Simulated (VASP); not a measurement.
# B2C (P4/mmm) in VASP: single point with PBE

Aim: the single point of B2C with PBE.

Everything below comes from runs of VASP 6.6.1. Logs are shortened: lines on timing, memory, paths and dates and some standing lists are left out, and cuts for length are marked.

## Step 1: The cell of the first run

The structure is tetragonal, space group P4/mmm (No. 123). Conventional cell: a = 2.445 Å, b = 2.445 Å, c = 3.346 Å, α = 90.00°, β = 90.00°, γ = 90.00°. Within 2.2 Å of B (site symmetry 4mm) lie 2 B at 1.65 to 1.69 Å and 4 C at 1.92 Å. Within 2.5 Å of C (site symmetry 4/mmm) lie 8 B at 1.92 Å and 4 C at 2.45 Å.

The cell was generated, and may not be a known phase.

## Step 2: Single point, PBE, collinear spin

File INCAR:

```
SYSTEM = B2C
ALGO = Normal
EDIFF = 1E-6
ENCUT = 600
GGA = PE
GGA_COMPAT = .False.
ISIF = 2
ISMEAR = 0
ISPIN = 2
LASPH = .True.
LCHARG = .True.
LELF = .True.
LORBIT = 11
LREAL = .False.
LVHAR = .True.
LWAVE = .False.
MAGMOM = 0 0 1
NBANDS = 16
NELM = 200
PREC = Accurate
SIGMA = 0.1
```

File KPOINTS:

```
k-points
0
Gamma
  8 8 6
  0 0 0
```

File POSCAR:

```
B2C
1.0
    2.4453008472      0.0000000000      0.0000000000
    0.0000000000      2.4453008472      0.0000000000
    0.0000000000      0.0000000000      3.3458482492
B C
2 1
Direct
    0.5000000000      0.5000000000      0.7527047471
    0.5000000000      0.5000000000      0.2472952529
    0.0000000000      0.0000000000      0.0000000000
```

Potentials or basis: VASP PAW PBE potentials, release 64 (B, C).

Started as:

```sh
cat potpaw_PBE.64/B/POTCAR potpaw_PBE.64/C/POTCAR > POTCAR
mpirun -np 1 vasp_std > vasp.out
```

OUTCAR:

```text
SYSTEM = B2C
   EDIFF = 1E-6
   ENCUT = 600
   GGA = PE
   ISIF = 2
   ISMEAR = 0
   ISPIN = 2
   LASPH = .True.
   LORBIT = 11
   LREAL = .False.
   NELM = 200
   PREC = Accurate

 ion  position               nearest neighbor table
   1  0.500  0.500  0.753-   2 1.65   2 1.69   3 1.92   3 1.92   3 1.92   3 1.92
   2  0.500  0.500  0.247-   1 1.65   1 1.69   3 1.92   3 1.92   3 1.92   3 1.92
   3  0.000  0.000  0.000-   1 1.92   2 1.92   1 1.92   2 1.92   1 1.92   2 1.92   1 1.92   2 1.92

  LATTYP: Found a simple tetragonal cell.
 ALAT       =     2.4453008472
 C/A-ratio  =     1.3682767309

  Lattice vectors:

 A1 = (   2.4453008472,   0.0000000000,   0.0000000000)
 A2 = (   0.0000000000,   2.4453008472,   0.0000000000)
 A3 = (   0.0000000000,   0.0000000000,   3.3458482492)

Analysis of symmetry for initial positions (statically):
=====================================================================
 Subroutine PRICEL returns:
 Original cell was already a primitive cell.

 Routine SETGRP: Setting up the symmetry group for a
 simple tetragonal supercell.

 Subroutine GETGRP returns: Found 16 space group operations
 (whereof 16 operations were pure point group operations)
 out of a pool of 16 trial point group operations.

The static configuration has the point symmetry D_4h.

Analysis of symmetry for dynamics (positions and initial velocities):
=====================================================================
 Subroutine PRICEL returns:
 Original cell was already a primitive cell.

 Routine SETGRP: Setting up the symmetry group for a
 simple tetragonal supercell.

 Subroutine GETGRP returns: Found 16 space group operations
 (whereof 16 operations were pure point group operations)
 out of a pool of 16 trial point group operations.

The dynamic configuration has the point symmetry D_4h.

Analysis of structural, dynamic, and magnetic symmetry:
=====================================================================
 Subroutine PRICEL returns:
 Original cell was already a primitive cell.

 Routine SETGRP: Setting up the symmetry group for a
 simple tetragonal supercell.

 Subroutine GETGRP returns: Found 16 space group operations
 (whereof 16 operations were pure point group operations)
 out of a pool of 16 trial point group operations.

The overall configuration has the point symmetry D_4h.

 Subroutine INISYM returns: Found 16 space group operations
 (whereof 16 operations are pure point group operations),
 and found     1 'primitive' translations

----------------------------------------------------------------------------------------

[... 125 lines left out ...]
 spin polarized calculation
 Gauss-broadening in eV      SIGMA  =   0.10
  energy-cutoff  :      600.00
  volume of cell :       20.01
 maximum number of plane-waves:       688
 NGX is ok and might be reduce to    20

 number of electron      10.0000000 magnetization      -0.0000412

 number of electron      10.0000000 magnetization       0.0000241

 Free energy of the ion-electron system (eV)
  ---------------------------------------------------
  ext. energy  EPLUGINS =         0.00000000
  ---------------------------------------------------
  free energy    TOTEN  =       -18.41541085 eV

  energy without entropy =      -18.41409339  energy(sigma->0) =      -18.41475212

 E-fermi :   7.4139     XC(G=0): -12.3966

 val. band max:        7.3513923590   @ k =   0.1250   0.0000   0.3333
 cond. band min:       7.5815832126   @ k =   0.0000   0.0000   0.3333
 fundamental gap:      0.2301908536
 Fermi energy:         7.4138981542

 spin component 1

 k-point     1 :       0.0000    0.0000    0.0000
  band No.  band energies     occupation
      1     -10.6789      1.00000
      2       0.5358      1.00000
      3       2.0095      1.00000
      4       5.7897      1.00000
      5       5.7897      1.00000
      6      12.0064      0.00000
[... 435 lines left out ...]
      5       8.3269      0.00000
      6       9.6784      0.00000
[... 8 lines left out ...]
     15      31.5154      0.00000
     16      35.5065      0.00000

 [... further k-points ...]

 spin component 2

 k-point     1 :       0.0000    0.0000    0.0000
  band No.  band energies     occupation
      1     -10.6789      1.00000
      2       0.5358      1.00000
      3       2.0096      1.00000
      4       5.7897      1.00000
      5       5.7897      1.00000
      6      12.0064      0.00000
[... 435 lines left out ...]
      5       8.3269      0.00000
      6       9.6784      0.00000
[... 8 lines left out ...]
     15      31.5155      0.00000
     16      35.5065      0.00000

 [... further k-points ...]

------------------------ aborting loop because EDIFF is reached ----------------------------------------

  FORCE on cell =-STRESS in cart. coord.  units (eV):
  Direction    XX          YY          ZZ          XY          YZ          ZX
  --------------------------------------------------------------------------------------
  -------------------------------------------------------------------------------------
  Total       -0.0110501     -0.0110501     -0.0003664      0.0000000      0.0000000      0.0000000
  in kB       -0.8849230     -0.8849230     -0.0293459      0.0000000      0.0000000      0.0000000
  external PRESSURE =      -0.5997306 kB  Pullay stress =       0.0000000 kB

 VOLUME and BASIS-vectors are now :
 -----------------------------------------------------------------------------
  energy-cutoff  :      600.00
  volume of cell :       20.01
      direct lattice vectors                 reciprocal lattice vectors
     2.445300847  0.000000000  0.000000000     0.408947636  0.000000000  0.000000000
     0.000000000  2.445300847  0.000000000     0.000000000  0.408947636  0.000000000
     0.000000000  0.000000000  3.345848249     0.000000000  0.000000000  0.298877871

 POSITION                                       TOTAL-FORCE (eV/Angst)
 -----------------------------------------------------------------------------------
      1.22265      1.22265      2.51844         0.000000      0.000000     -0.015652
      1.22265      1.22265      0.82741         0.000000      0.000000      0.015652
      0.00000      0.00000      0.00000         0.000000      0.000000      0.000000
 -----------------------------------------------------------------------------------
    total drift:                                0.000000      0.000000     -0.000000

  FREE ENERGIE OF THE ION-ELECTRON SYSTEM (eV)
  ---------------------------------------------------
  free  energy   TOTEN  =       -18.4154108493 eV

  energy  without entropy=      -18.4140933878  energy(sigma->0) =      -18.41475212

 total charge

# of ion       s       p       d       tot
------------------------------------------
    1        0.709   1.152   0.000   1.861
    2        0.709   1.152   0.000   1.861
    3        0.886   1.439   0.000   2.324
--------------------------------------------------
tot          2.303   3.743   0.000   6.046

 magnetization (x)

# of ion       s       p       d       tot
------------------------------------------
    1       -0.000   0.000   0.000  -0.000
    2       -0.000   0.000   0.000  -0.000
    3       -0.000  -0.000   0.000  -0.000
--------------------------------------------------
tot         -0.000  -0.000   0.000  -0.000
```

OSZICAR:

```text
N       E                     dE             d eps       ncg     rms          rms(c)
DAV:   1     0.117253870877E+02    0.11725E+02   -0.51533E+03  3848   0.628E+02
DAV:   2    -0.177851051031E+02   -0.29510E+02   -0.27636E+02  5240   0.130E+02
DAV:   3    -0.184968344062E+02   -0.71173E+00   -0.71028E+00  4512   0.150E+01
DAV:   4    -0.184976650770E+02   -0.83067E-03   -0.83066E-03  4952   0.645E-01
DAV:   5    -0.184976660789E+02   -0.10020E-05   -0.10015E-05  4608   0.205E-02    0.529E+00
DAV:   6    -0.184914809820E+02    0.61851E-02   -0.27530E-01  4256   0.253E+00    0.263E+00
DAV:   7    -0.184116050914E+02    0.79876E-01   -0.12570E-01  4536   0.189E+00    0.903E-01
DAV:   8    -0.184140758896E+02   -0.24708E-02   -0.16745E-02  4384   0.847E-01    0.345E-01
DAV:   9    -0.184152941844E+02   -0.12183E-02   -0.12940E-03  4384   0.271E-01    0.155E-01
DAV:  10    -0.184153759358E+02   -0.81751E-04   -0.12470E-04  4264   0.720E-02    0.533E-02
DAV:  11    -0.184154028982E+02   -0.26962E-04   -0.57229E-05  4256   0.528E-02    0.124E-02
DAV:  12    -0.184154092456E+02   -0.63474E-05   -0.68599E-06  4416   0.215E-02    0.667E-03
DAV:  13    -0.184154105200E+02   -0.12745E-05   -0.77726E-07  3576   0.815E-03    0.321E-03
DAV:  14    -0.184154108493E+02   -0.32929E-06   -0.16942E-07  2760   0.289E-03
   1 F= -.18415411E+02 E0= -.18414752E+02  d E =-.131746E-02  mag=    -0.0000
```

stdout:

```text
POSCAR found type information on POSCAR B C
 POSCAR found :  2 types and       3 ions
 scaLAPACK will be used
 LDA part: xc-table for (Slater+PW92), standard interpolation
 POSCAR, INCAR and KPOINTS ok, starting setup
 FFT: planning ... GRIDC
 FFT: planning ... GRID_SOFT
 FFT: planning ... GRID
 WAVECAR not read
 entering main loop
```

Wall time 41 s (1 thread of Intel Xeon 8481C, shared host); peak memory 0.16 GiB.

Results:

| Property | Result |
| --- | --- |
| Free energy | -18.4154 eV |
| Pressure | -0.1 GPa |
| Largest force | 0.016 eV/Å |
| Band gap on the k mesh | zero (filled and empty bands overlap) |
| Net moment | 0.00 μB per cell |
| Valence electrons inside the program's atomic spheres | B 1.86; C 2.32 |

Forces on the atoms (eV/Å):
```
B    0.000  0.000 -0.016
B    0.000  0.000  0.016
C    0.000  0.000  0.000
```

The gap in the log of VASP goes by the Fermi energy; the results here count the filled bands.